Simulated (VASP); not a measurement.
# AlCo (Cmmm) in VASP: notebook

The runs below take AlCo through single point, with PBE.

Everything below comes from runs of VASP 6.6.1. Logs are shortened: lines on timing, memory, paths and dates and some standing lists are left out, and cuts for length are marked.

**1. The cell of the first run**

Symmetry: Cmmm, No. 65, orthorhombic system. The conventional cell has a = 5.704 Å, b = 5.704 Å, c = 2.852 Å, α = 90.00°, β = 90.00°, γ = 90.00°. Al (site symmetry 2mm) has 6 Al at 2.41 to 3.29 Å and 8 Co at 2.47 to 2.52 Å within 3.3 Å. Within 3.1 Å of Co (site symmetry m2m) lie 5 Co at 2.33 to 2.90 Å and 8 Al at 2.47 to 2.52 Å.

**2. Single point, PBE (atoms displaced along a vibrational mode)**

File INCAR:

```
SYSTEM = AlCo
PREC = Accurate
ENCUT = 520
EDIFF = 1E-6
ISMEAR = 0
SIGMA = 0.15
LREAL = .False.
LASPH = .True.
NELM = 80
ALGO = Fast
ISIF = 2
LWAVE = .False.
LCHARG = .False.
GGA = PE
NBANDS = 20
```

File KPOINTS:

```
regular mesh
0
Gamma
  22 16 16
  0 0 0
```

File POSCAR:

```
AlCo
1.0
   -2.8519023960      0.0000000000      0.0000000000
    0.0000000000      2.8519023960      2.8519023960
    0.0000000000      2.8519023960     -2.8519023960
Al Co
2 2
Direct
    0.0000000000      0.0387414924     -0.0387414924
    0.0000000000      0.4612585076      0.5387414924
    0.5000000000      0.5460219116      0.0460219116
    0.5000000000     -0.0460219116      0.4539780884
```

Potentials or basis: VASP PAW PBE potentials, release 64 (Al, Co).

The run is started by

```sh
$ cat potpaw_PBE.64/Al/POTCAR potpaw_PBE.64/Co/POTCAR > POTCAR
$ mpirun -np 1 vasp_std > vasp.out
```

OUTCAR:

```text
SYSTEM = AlCo
   PREC = Accurate
   ENCUT = 520
   EDIFF = 1E-6
   ISMEAR = 0
   LREAL = .False.
   LASPH = .True.
   NELM = 80
   ISIF = 2
   GGA = PE

 ion  position               nearest neighbor table
   1  0.000  0.039  0.961-   2 2.41   3 2.47   4 2.47   3 2.47   4 2.47   3 2.52   3 2.52   4 2.52
                             4 2.52   2 2.89   2 2.89   2 3.29
   2  0.000  0.461  0.539-   1 2.41   3 2.47   4 2.47   3 2.47   4 2.47   3 2.52   3 2.52   4 2.52
                             4 2.52   1 2.89   1 2.89   1 3.29
   3  0.500  0.546  0.046-   4 2.33   2 2.47   1 2.47   1 2.47   2 2.47   2 2.52   1 2.52   2 2.52
                             1 2.52   4 2.90   4 2.90
   4  0.500  0.954  0.454-   3 2.33   2 2.47   1 2.47   1 2.47   2 2.47   2 2.52   1 2.52   1 2.52
                             2 2.52   3 2.90   3 2.90

  LATTYP: Found a simple tetragonal cell.
 ALAT       =     4.0331990470
 C/A-ratio  =     0.7071067812

  Lattice vectors:

 A1 = (   0.0000000000,   2.8519023960,   2.8519023960)
 A2 = (   0.0000000000,   2.8519023960,  -2.8519023960)
 A3 = (  -2.8519023960,   0.0000000000,   0.0000000000)

Analysis of symmetry for initial positions (statically):
=====================================================================
 Subroutine PRICEL returns:
 Original cell was already a primitive cell.

 Routine SETGRP: Setting up the symmetry group for a
 simple tetragonal supercell.

 Subroutine GETGRP returns: Found  8 space group operations
 (whereof  4 operations were pure point group operations)
 out of a pool of 16 trial point group operations.

The static configuration has the point symmetry C_2v.
 The point group associated with its full space group is D_2h.

Analysis of symmetry for dynamics (positions and initial velocities):
=====================================================================
 Subroutine PRICEL returns:
 Original cell was already a primitive cell.

 Routine SETGRP: Setting up the symmetry group for a
 simple tetragonal supercell.

 Subroutine GETGRP returns: Found  8 space group operations
 (whereof  4 operations were pure point group operations)
 out of a pool of 16 trial point group operations.

The dynamic configuration has the point symmetry C_2v.
 The point group associated with its full space group is D_2h.

 Subroutine INISYM returns: Found  8 space group operations
 (whereof  4 operations are pure point group operations),
 and found     1 'primitive' translations

----------------------------------------------------------------------------------------

[... 87 lines left out ...]
   PREC   = accura    normal or accurate (medium, high low for compatibility)
   ISTART =      0    job   : 0-new  1-cont  2-samecut
   ICHARG =      2    charge: 1-file 2-atom 10-const
   ISPIN  =      1    spin polarized calculation?
   LNONCOLLINEAR =      F non collinear calculations
   LSORBIT =      F    spin-orbit coupling
   LASPH  =      T    aspherical Exc in radial PAW
   ENCUT  =  520.0 eV  38.22 Ry    6.18 a.u.   5.30  7.50  7.50*2*pi/ulx,y,z
   NELM   =     80;   NELMIN=  2; NELMDL= -5     # of ELM steps
   EDIFF  = 0.1E-05   stopping-criterion for ELM
   LREAL  =      F    real-space projection
[... 7 lines left out ...]
   TEBEG  =    0.0;   TEEND  =   0.0 temperature during run
   PSTRESS=    0.0 pullay stress
   NELECT =      24.0000    total number of electrons
   NUPDOWN=      -1.0000    fix difference up-down
   EMIN   =  10.00;   EMAX   =-10.00  energy-range for DOS
   EFERMI =   0.00;   METHOD = LEGACY
   ISMEAR =     0;   SIGMA  =   0.15  broadening in eV -4-tet -1-fermi 0-gaus
   EFERMI_NEDOS =   21; number of points for ismear=-14 and -15
   IALGO  =     68    algorithm
   IMIX   =      4    mixing-type and parameters
     AMIX     =   0.40;   BMIX     =  1.00
     AMIX_MAG =   1.60;   BMIX_MAG =  1.00
  volume/ion in A,a.u.               =      11.60        78.27
  Fermi-wavevector in a.u.,A,eV,Ry     =   1.314218  2.483511 23.499543  1.727168
  Thomas-Fermi vector in A             =   2.444486
   LORBIT       =      0    0 simple, 1 ext, 2 COOP (PROOUT), +10 PAW based schemes
   GGA     = PE    functional components
   LHFCALC =     F    Hartree Fock is set to
   AEXX    =    0.0000 exact exchange contribution
   IVDW    =     0    specifies the selected vdW correction
   LEPSILON=     F    determine dielectric tensor
   LRPA    =     F    only Hartree local field effects (RPA)
 non-spin polarized calculation
 RMM-DIIS sequential band-by-band and
 Gauss-broadening in eV      SIGMA  =   0.15
  energy-cutoff  :      520.00
  volume of cell :       46.39
 maximum number of plane-waves:      1270
 NGX is ok and might be reduce to    24
   NGX = 11   NGY = 15   NGZ = 15

 number of electron      23.9999998 magnetization

 Free energy of the ion-electron system (eV)
  ---------------------------------------------------
  ext. energy  EPLUGINS =         0.00000000
  ---------------------------------------------------
  free energy    TOTEN  =       -23.22028152 eV

  energy without entropy =      -23.18911368  energy(sigma->0) =      -23.20469760

 E-fermi :  10.5142     XC(G=0): -12.2466

 val. band max:       10.5139786171   @ k =   0.2273   0.5000   0.4375
 cond. band min:      10.5147111778   @ k =   0.4545   0.4375   0.0000
 fundamental gap:      0.0007325607
 Fermi energy:        10.5141549640

 k-point     1 :       0.0000    0.0000    0.0000
  band No.  band energies     occupation
      1      -0.5442      2.00000
      2       5.3970      2.00000
      3       7.2308      2.00000
      4       7.6680      2.00000
      5       7.7049      2.00000
      6       7.7576      2.00000
[... 541 lines left out ...]
     19      15.9862      0.00000
     20      18.2307      0.00000

 [... further k-points ...]
[... 5 lines left out ...]
  --------------------------------------------------------------------------------------
  -------------------------------------------------------------------------------------
  Total       -1.2150386      1.9481662      4.3550777      0.0000000      0.0000000      0.0000000
  in kB      -41.9630151     67.2825771    150.4085494      0.0000000      0.0000000      0.0000000
  external PRESSURE =      58.5760371 kB  Pullay stress =       0.0000000 kB

 VOLUME and BASIS-vectors are now :
 -----------------------------------------------------------------------------
  energy-cutoff  :      520.00
  volume of cell :       46.39
      direct lattice vectors                 reciprocal lattice vectors
    -2.851902396  0.000000000  0.000000000    -0.350643136  0.000000000  0.000000000
     0.000000000  2.851902396  2.851902396     0.000000000  0.175321568  0.175321568
     0.000000000  2.851902396 -2.851902396     0.000000000  0.175321568 -0.175321568

 POSITION                                       TOTAL-FORCE (eV/Angst)
 -----------------------------------------------------------------------------------
      0.00000      2.85190     -2.63093         0.000000      0.000000     -1.413463
      0.00000      2.85190     -0.22097         0.000000      0.000000      1.413463
     -1.42595      1.68845      1.42595         0.000000     -2.083159     -0.000000
     -1.42595      4.01535      1.42595         0.000000      2.083159     -0.000000
 -----------------------------------------------------------------------------------
    total drift:                               -0.000000      0.000000      0.000000

  FREE ENERGIE OF THE ION-ELECTRON SYSTEM (eV)
  ---------------------------------------------------
  free  energy   TOTEN  =       -23.2202815199 eV

  energy  without entropy=      -23.1891136781  energy(sigma->0) =      -23.20469760
```

stdout:

```text
POSCAR found type information on POSCAR AlCo
 POSCAR found :  2 types and       4 ions
 scaLAPACK will be used
 LDA part: xc-table for (Slater+PW92), standard interpolation
 POSCAR, INCAR and KPOINTS ok, starting setup
 FFT: planning ... GRIDC
 FFT: planning ... GRID_SOFT
 FFT: planning ... GRID
 WAVECAR not read
 entering main loop
```

It took 8.6 min on 1 thread of Oxide Virtual Turin-like, shared host; peak memory 0.72 GiB.

What came out:

```yaml
Free_energy: -23.2203 eV
Pressure: 5.9 GPa
Largest_force: 2.083 eV/Å
Band_gap_on_the_k_mesh: zero (bands 12 and 13 overlap by 0.90 eV)
```

Forces in eV/Å, atoms in the order of the input:
```
Al   0.000  0.000 -1.413
Al   0.000  0.000  1.413
Co   0.000 -2.083  0.000
Co   0.000  2.083  0.000
```

Stress tensor (GPa, compression positive):
```
-4.20  0.00  0.00
 0.00  6.73  0.00
 0.00  0.00 15.04
```

Caveat: the cell differs from its parent crystal (atoms displaced along a vibrational mode); the stress differs along the axes, from -4 to 15 GPa; the run has no spin polarisation; forces of over 1 eV/Å act on the atoms, so gaps and moduli don't describe the material at rest. Spin polarisation is off, so any magnetic state and its effect on volume and gap are missing.

**3. Single point, PBE (atoms displaced along a vibrational mode)**

File INCAR:

```
SYSTEM = AlCo
ALGO = Fast
EDIFF = 1E-7
ENCUT = 520
GGA = PE
ISIF = 2
ISMEAR = 0
LASPH = .True.
LCHARG = .False.
LREAL = .False.
LWAVE = .False.
NBANDS = 20
NELM = 100
PREC = Accurate
SIGMA = 0.15
```

File KPOINTS:

```
k-points
0
Gamma
  22 16 16
  0 0 0
```

File POSCAR:

```
AlCo
1.0
   -2.8519023960      0.0000000000      0.0000000000
    0.0000000000      2.8519023960      2.8519023960
    0.0000000000      2.8519023960     -2.8519023960
Al Co
2 2
Direct
    0.0000000000      0.0276724946     -0.0276724946
    0.0000000000      0.4723275054      0.5276724946
    0.5000000000      0.5328727940      0.0328727940
    0.5000000000     -0.0328727940      0.4671272060
```

Potentials or basis: VASP PAW PBE potentials, release 64 (Al, Co).

The run is started by

```sh
$ cat potpaw_PBE.64/Al/POTCAR potpaw_PBE.64/Co/POTCAR > POTCAR
$ mpirun -np 1 vasp_std > vasp.out
```

It took 6.7 min on 1 thread of Oxide Virtual Turin-like, shared host; peak memory 0.71 GiB.

Results (log left out):

```yaml
Free_energy: -23.6169 eV
Pressure: 2.7 GPa
Largest_force: 1.426 eV/Å
Band_gap_on_the_k_mesh: zero (bands 12 and 13 overlap by 1.01 eV)
```

Forces in eV/Å, atoms in the order of the input:
```
Al   0.000  0.000 -0.778
Al   0.000  0.000  0.778
Co   0.000 -1.426  0.000
Co   0.000  1.426  0.000
```

Stress tensor (GPa, compression positive):
```
-2.21  0.00  0.00
 0.00  2.69  0.00
 0.00  0.00  7.49
```

Levels at points of the mesh, in eV from the Fermi level:
```tsv
k point	band 10	band 11	band 12	band 13	band 14	band 15
(0.00, 0.00, 0.00)	-0.80	-0.68	-0.39	-0.35	1.98	3.27
(0.50, 0.00, 0.00)	-0.21	-0.10	0.17	2.47	2.67	2.81
(0.00, 0.50, 0.00)	-1.26	-1.05	-0.88	0.89	1.75	3.34
(0.50, 0.50, 0.00)	-0.96	-0.93	-0.04	0.27	0.44	4.94
(0.00, 0.50, 0.50)	-1.41	-0.63	-0.60	0.07	0.11	8.39
(0.50, 0.50, 0.50)	-1.39	-1.21	-0.84	-0.11	-0.11	2.30
```

Caveat: the cell differs from its parent crystal (atoms displaced along a vibrational mode); the stress differs along the axes, from -2 to 7 GPa; the run has no spin polarisation; forces of over 1 eV/Å act on the atoms, so gaps and moduli don't describe the material at rest.

**4. Single point, PBE (atoms displaced along a vibrational mode)**

File INCAR:

```
SYSTEM = AlCo
ALGO = Fast
EDIFF = 1E-7
ENCUT = 520
GGA = PE
ISIF = 2
ISMEAR = 0
LASPH = .TRUE.
LCHARG = .TRUE.
LELF = .TRUE.
LREAL = .FALSE.
LVHAR = .TRUE.
LWAVE = .FALSE.
NBANDS = 20
NELM = 100
PREC = Accurate
SIGMA = 0.15
```

File KPOINTS:

```
k-points
0
G
  22 16 16
  0 0 0
```

File POSCAR:

```
AlCo
1.0
   -2.8519023960      0.0000000000      0.0000000000
    0.0000000000      2.8519023960      2.8519023960
    0.0000000000      2.8519023960     -2.8519023960
Al Co
2 2
Direct
    0.0000000000     -0.0442759913      0.0442759913
    0.0000000000      0.5442759913      0.4557240087
    0.5000000000      0.4474035296     -0.0525964704
    0.5000000000      0.0525964704      0.5525964704
```

The run is started by

```sh
$ cat potpaw_PBE.64/Al/POTCAR potpaw_PBE.64/Co/POTCAR > POTCAR
$ mpirun -np 1 vasp_std > vasp.out
```

Run time: 22 min. Hardware: 1 thread of Oxide Virtual Turin-like, shared host; peak memory 0.72 GiB.

It converged, with:

```yaml
Free_energy: -22.9463 eV
Pressure: 8.0 GPa
Largest_force: 2.493 eV/Å
Band_gap_on_the_k_mesh: zero (bands 12 and 13 overlap by 0.96 eV)
```

Forces on the atoms (eV/Å):
```
Al   0.000  0.000  1.871
Al   0.000  0.000 -1.871
Co   0.000  2.493  0.000
Co   0.000 -2.493  0.000
```

Stress tensor (GPa, compression positive):
```
-5.46  0.00  0.00
 0.00  9.66  0.00
 0.00  0.00 19.70
```

Levels at points of the mesh, in eV from the Fermi level:
```
           k point  band 9  band 10  band 11  band 12  band 13  band 14  band 15  band 16
(0.00, 0.00, 0.00)   -1.16    -0.81    -0.53    -0.49     0.14     1.59     2.94     5.92
(0.50, 0.00, 0.00)   -0.80    -0.25     0.01     0.10     2.59     3.04     3.36     3.80
(0.00, 0.50, 0.00)   -1.23    -0.88    -0.84    -0.65     0.29     1.62     3.56     4.71
(0.50, 0.50, 0.00)   -1.27    -1.02    -0.53     0.35     0.39     0.59     4.33     4.90
(0.00, 0.50, 0.50)   -1.55    -1.03    -0.53    -0.46    -0.15     0.02     8.36     8.77
(0.50, 0.50, 0.50)   -1.75    -1.26    -0.85    -0.16     0.00     0.03     2.11     2.15
```

Caveat: the cell differs from its parent crystal (atoms displaced along a vibrational mode); the stress differs along the axes, from -5 to 20 GPa; the run has no spin polarisation; forces of over 1 eV/Å act on the atoms, so gaps and moduli don't describe the material at rest.

(Continued in part 2 of 2.)
